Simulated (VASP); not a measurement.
## Ca2C: single point with PBE

The system is Ca2C.

```
CELL_PARAMETERS angstrom
6.60154 0.00000 0.00000
0.00000 4.29280 0.00000
0.00000 0.00000 7.74325
ATOMIC_POSITIONS crystal
Ca 0.35972 0.75000 0.09141
Ca 0.64028 0.25000 0.90859
Ca 0.85972 0.75000 0.40859
Ca 0.14028 0.25000 0.59141
Ca 0.01097 0.25000 0.16098
Ca 0.98903 0.75000 0.83902
Ca 0.51097 0.25000 0.33902
Ca 0.48903 0.75000 0.66098
C 0.75082 0.25000 0.58801
C 0.24918 0.75000 0.41199
C 0.25082 0.25000 0.91199
C 0.74918 0.75000 0.08801
```

```json
{"Program": "VASP 6.6.1", "Task": "single point", "Functional": "PBE", "Potentials or basis": "VASP PAW PBE potentials, release 64 (Ca_sv, C)", "Cutoff": "520 eV", "k mesh": "4 × 6 × 4", "Occupations": "gaussian, width 0.02 eV", "Spin": "no spin polarisation", "Dipole correction": "no", "Further INCAR settings": "ALGO = Normal; EDIFF = 1e-07; NBANDS = 60"}
```

The pressure is 3.4 GPa and the largest force is 0.016 eV/Å. The band gap on the k mesh is 0.76 eV.

Forces on the atoms (eV/Å):
```
Ca   0.000  0.000  0.006
Ca   0.000  0.000 -0.006
Ca   0.000  0.000 -0.006
Ca   0.000  0.000  0.006
Ca   0.003  0.000  0.016
Ca  -0.003  0.000 -0.016
Ca   0.003  0.000 -0.016
Ca  -0.003  0.000  0.016
C    0.009  0.000  0.006
C   -0.009  0.000 -0.006
C    0.009  0.000 -0.006
C   -0.009  0.000  0.006
```

Stress tensor (GPa, compression positive):
```
3.45 0.00 0.00
0.00 3.38 0.00
0.00 0.00 3.51
```

Levels at points of the mesh, in eV from the valence-band top:
```tsv
k point	band 46	band 47	band 48	band 49	band 50	band 51
(0.00, 0.00, 0.00)	-0.27	-0.15	0.00	0.76	1.47	1.59
(0.50, 0.00, 0.00)	-0.65	-0.35	-0.35	1.39	1.39	2.62
(0.00, 0.50, 0.00)	-0.40	-0.32	-0.32	1.60	1.60	2.11
(0.50, 0.50, 0.00)	-0.41	-0.41	-0.41	2.00	2.00	2.00
(0.00, 0.00, 0.50)	-0.23	-0.09	-0.09	1.44	1.44	2.16
(0.50, 0.00, 0.50)	-0.47	-0.26	-0.26	1.62	1.62	2.38
(0.00, 0.50, 0.50)	-0.37	-0.37	-0.37	1.45	1.45	1.47
(0.50, 0.50, 0.50)	-0.29	-0.29	-0.29	1.96	1.96	1.96
```

Wall time 11 min on 1 thread of AMD EPYC 7R43 64-Core Processor (Zen 3), on a shared host, peak memory 0.46 GiB.

Caveat: the cell stands under pressure; semilocal functionals underestimate gaps, and a narrow one can read as zero. A k mesh can miss the band edges.
